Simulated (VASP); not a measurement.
# InBiO in VASP: further runs, part 2 of 2

VASP 6.6.1. The steps go on from the part before.

**5. Single point, PBE**

This run uses another cell than the first one, of 21.30 Å³/atom.

The input, INCAR:

```
SYSTEM = InBiO
PREC = Accurate ; ENCUT = 520
EDIFF = 1E-6 ; ISMEAR = 0
SIGMA = 0.1 ; LREAL = .FALSE.
LASPH = .TRUE. ; NELM = 80
ALGO = Normal ; ISIF = 2
LWAVE = .FALSE. ; LCHARG = .TRUE.
GGA = PE ; LELF = .TRUE.
LVHAR = .TRUE. ; NBANDS = 24
```

The input, KPOINTS:

```
Automatic mesh
0
G
  14 14 10
  0 0 0
```

The input, POSCAR:

```
InBiO
1.0
    3.5316237387      0.0000000000      0.0000000000
    0.0000000000      3.5316237387      0.0000000000
    0.0000000000      0.0000000000      5.1235059209
In Bi O
1 1 1
Direct
    0.0000000000      0.0000000000      0.5000000000
    0.5000000000      0.5000000000      0.0000000000
    0.5000000000      0.5000000000      0.5000000000
```

Potentials or basis: VASP PAW PBE potentials, release 64 (In_d, Bi_d, O).

The run is started by

```
$ cat potpaw_PBE.64/In_d/POTCAR potpaw_PBE.64/Bi_d/POTCAR potpaw_PBE.64/O/POTCAR > POTCAR
$ mpirun -np 1 vasp_std > vasp.out
```

OUTCAR:

```text
SYSTEM = InBiO
   PREC = Accurate
   ENCUT = 520
   EDIFF = 1E-6
   ISMEAR = 0
   LREAL = .FALSE.
   LASPH = .TRUE.
   NELM = 80
   ISIF = 2
   GGA = PE

 ion  position               nearest neighbor table
   1  0.000  0.000  0.500-   3 2.50   3 2.50   3 2.50   3 2.50   2 3.58   2 3.58   2 3.58   2 3.58
                             2 3.58   2 3.58   2 3.58   2 3.58
   2  0.500  0.500  0.000-   3 2.56   3 2.56   1 3.58   1 3.58   1 3.58   1 3.58   1 3.58   1 3.58
                             1 3.58   1 3.58
   3  0.500  0.500  0.500-   1 2.50   1 2.50   1 2.50   1 2.50   2 2.56   2 2.56

  LATTYP: Found a simple tetragonal cell.
 ALAT       =     3.5316237387
 C/A-ratio  =     1.4507507877

  Lattice vectors:

 A1 = (   3.5316237387,   0.0000000000,   0.0000000000)
 A2 = (   0.0000000000,   3.5316237387,   0.0000000000)
 A3 = (   0.0000000000,   0.0000000000,   5.1235059209)

Analysis of symmetry for initial positions (statically):
=====================================================================
 Subroutine PRICEL returns:
 Original cell was already a primitive cell.

 Routine SETGRP: Setting up the symmetry group for a
 simple tetragonal supercell.

 Subroutine GETGRP returns: Found 16 space group operations
 (whereof 16 operations were pure point group operations)
 out of a pool of 16 trial point group operations.

The static configuration has the point symmetry D_4h.

Analysis of symmetry for dynamics (positions and initial velocities):
=====================================================================
 Subroutine PRICEL returns:
 Original cell was already a primitive cell.

 Routine SETGRP: Setting up the symmetry group for a
 simple tetragonal supercell.

 Subroutine GETGRP returns: Found 16 space group operations
 (whereof 16 operations were pure point group operations)
 out of a pool of 16 trial point group operations.

[... 118 lines left out ...]
   EFERMI_NEDOS =   21; number of points for ismear=-14 and -15
   IALGO  =     38    algorithm
   IMIX   =      4    mixing-type and parameters
     AMIX     =   0.40;   BMIX     =  1.00
     AMIX_MAG =   1.60;   BMIX_MAG =  1.00
  volume/ion in A,a.u.               =      21.30       143.74
  Fermi-wavevector in a.u.,A,eV,Ry     =   1.326567  2.506848 23.943251  1.759779
  Thomas-Fermi vector in A             =   2.455944
   LORBIT       =      0    0 simple, 1 ext, 2 COOP (PROOUT), +10 PAW based schemes
   GGA     = PE    functional components
   LHFCALC =     F    Hartree Fock is set to
   AEXX    =    0.0000 exact exchange contribution
   IVDW    =     0    specifies the selected vdW correction
   LEPSILON=     F    determine dielectric tensor
   LRPA    =     F    only Hartree local field effects (RPA)
 non-spin polarized calculation
 Gauss-broadening in eV      SIGMA  =   0.10
  energy-cutoff  :      520.00
  volume of cell :       63.90
 maximum number of plane-waves:      1751
 NGX is ok and might be reduce to    28
   NGX = 13   NGY = 13   NGZ = 19

 number of electron      34.0000014 magnetization

 Free energy of the ion-electron system (eV)
  ---------------------------------------------------
  ext. energy  EPLUGINS =         0.00000000
  ---------------------------------------------------
  free energy    TOTEN  =       -12.74563588 eV

  energy without entropy =      -12.73897401  energy(sigma->0) =      -12.74230495

 E-fermi :   7.3539     XC(G=0): -10.4558

 val. band max:        7.3448747836   @ k =   0.3571   0.1429   0.2000
 cond. band min:       7.3662914033   @ k =   0.3571   0.2143   0.5000
 fundamental gap:      0.0214166197
 Fermi energy:         7.3539066012

 k-point     1 :       0.0000    0.0000    0.0000
  band No.  band energies     occupation
      1     -15.7975      2.00000
      2     -15.7203      2.00000
      3     -15.6953      2.00000
      4     -15.6953      2.00000
      5     -15.5811      2.00000
      6     -11.0170      2.00000
[... 637 lines left out ...]
     23      14.9806      0.00000
     24      16.1504      0.00000

 [... further k-points ...]

------------------------ aborting loop because EDIFF is reached ----------------------------------------

  FORCE on cell =-STRESS in cart. coord.  units (eV):
  Direction    XX          YY          ZZ          XY          YZ          ZX
  --------------------------------------------------------------------------------------
  -------------------------------------------------------------------------------------
  Total        0.0075860      0.0075860     -0.0252576      0.0000000     -0.0000000      0.0000000
  in kB        0.1901977      0.1901977     -0.6332671      0.0000000     -0.0000000      0.0000000
  external PRESSURE =      -0.0842906 kB  Pullay stress =       0.0000000 kB

 VOLUME and BASIS-vectors are now :
 -----------------------------------------------------------------------------
  energy-cutoff  :      520.00
  volume of cell :       63.90
      direct lattice vectors                 reciprocal lattice vectors
     3.531623739  0.000000000  0.000000000     0.283155872  0.000000000  0.000000000
     0.000000000  3.531623739  0.000000000     0.000000000  0.283155872  0.000000000
     0.000000000  0.000000000  5.123505921     0.000000000  0.000000000  0.195178851

 POSITION                                       TOTAL-FORCE (eV/Angst)
 -----------------------------------------------------------------------------------
      0.00000      0.00000      2.56175         0.000000      0.000000      0.000000
      1.76581      1.76581      0.00000         0.000000      0.000000      0.000000
      1.76581      1.76581      2.56175         0.000000      0.000000      0.000000
 -----------------------------------------------------------------------------------
    total drift:                                0.000000      0.000000      0.000000

  FREE ENERGIE OF THE ION-ELECTRON SYSTEM (eV)
  ---------------------------------------------------
  free  energy   TOTEN  =       -12.7456358817 eV

  energy  without entropy=      -12.7389740111  energy(sigma->0) =      -12.74230495
```

Wall time 3.5 min (1 thread of Intel Xeon Platinum 8488C (Sapphire Rapids), shared host); peak memory 0.44 GiB.

Results:

| Quantity | Value |
| --- | --- |
| Free energy | -12.7456 eV |
| Pressure | 0.0 GPa |
| Band gap on the k mesh | zero (bands 17 and 18 overlap by 4.21 eV) |

Stress tensor (GPa, compression positive):
```
 0.02  0.00  0.00
 0.00  0.02  0.00
 0.00  0.00 -0.06
```

Caveat: spin-orbit coupling is left out, which moves the levels of the heavy elements.

**6. Summary**

```csv
task,cell,k mesh,cutoff (eV),gap on the mesh (eV),pressure (GPa)
single point,"a = 3.527, b = 3.527, c = 5.154 Å, 3 atoms, atomic positions A",6 × 6 × 4,520,none,-0.1
single point,"a = 6.196 Å, angles 132.1, 132.1, 70.0°, 6 atoms, atomic positions B",4 × 4 × 4,520,none,-0.1
relaxation of cell and atoms,"relaxed from a = 3.555, b = 3.555, c = 5.074 Å, 3 atoms, atomic positions A",6 × 6 × 4,600,none,0.2
single point,"a = 3.532, b = 3.532, c = 5.124 Å, 3 atoms, atomic positions A",14 × 14 × 10,520,none,0.0
```

Alike in all rows: level PBE; potentials or basis VASP PAW PBE potentials, release 64 (In_d, Bi_d, O); no spin polarisation; smearing gaussian 0.1 eV.

Caveats: spin-orbit coupling is left out, which moves the levels of the heavy elements.

Absolute energies hang on the potentials; compare differences alone.
